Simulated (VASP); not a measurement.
A run of VASP 6.6.1 is set up as follows.

The input INCAR:

```
  ALGO = Normal
  EDIFF = 1E-6
  ENCUT = 700
  GGA_COMPAT = F
  ISIF = 2
  ISMEAR = 0
  LASPH = T
  LCHARG = F
  LREAL = F
  LWAVE = F
  NBANDS = 22
  NELM = 120
  PREC = Accurate
  SIGMA = 0.05
```

Contents of KPOINTS:

```
k-points
0
Gamma
  12 12 6
```

The input POSCAR:

```
NiO2
1.0
    2.8038519370      0.0000000000      0.0000000000
   -1.4019259685      2.4282070059      0.0000000000
    0.0000000000      0.0000000000      4.0838103463
Ni O
1 2
Direct
    0.0000000000      0.0000000000      0.5000000000
    0.6666666667      0.3333333333      0.7423978784
    0.3333333333      0.6666666667      0.2576021216
```

Potentials or basis: VASP PAW LDA potentials, release 64 (Ni_sv_GW, O).

The run is started by

```console
$ cat potpaw_LDA.64/Ni_sv_GW/POTCAR potpaw_LDA.64/O/POTCAR > POTCAR
$ mpirun -np 1 vasp_std > vasp.out
```

**Question.** Estimate the band gap on the k mesh.

**Answer.** 0.52 eV (least direct gap 0.66 eV).

**Question.** What does it give for the pressure?

**Answer.** -15.8 GPa.

**Question.** What does it give for the largest force?

**Answer.** 1.529 eV/Å.

Forces in eV/Å, atoms in the order of the input:
```
Ni   0.000  0.000  0.000
O    0.000  0.000 -1.529
O    0.000  0.000  1.529
```

Caveat: the cell stands under tension; the run has no spin polarisation; forces of over 1 eV/Å act on the atoms, so gaps and moduli don't describe the material at rest. A k mesh can miss the band edges.

Run time: the LDA single point behind this (3 atoms in its input) needed 70 s on one MPI rank of AMD EPYC 9R45 (Zen 5). The host was shared with other jobs, which can slow a run.
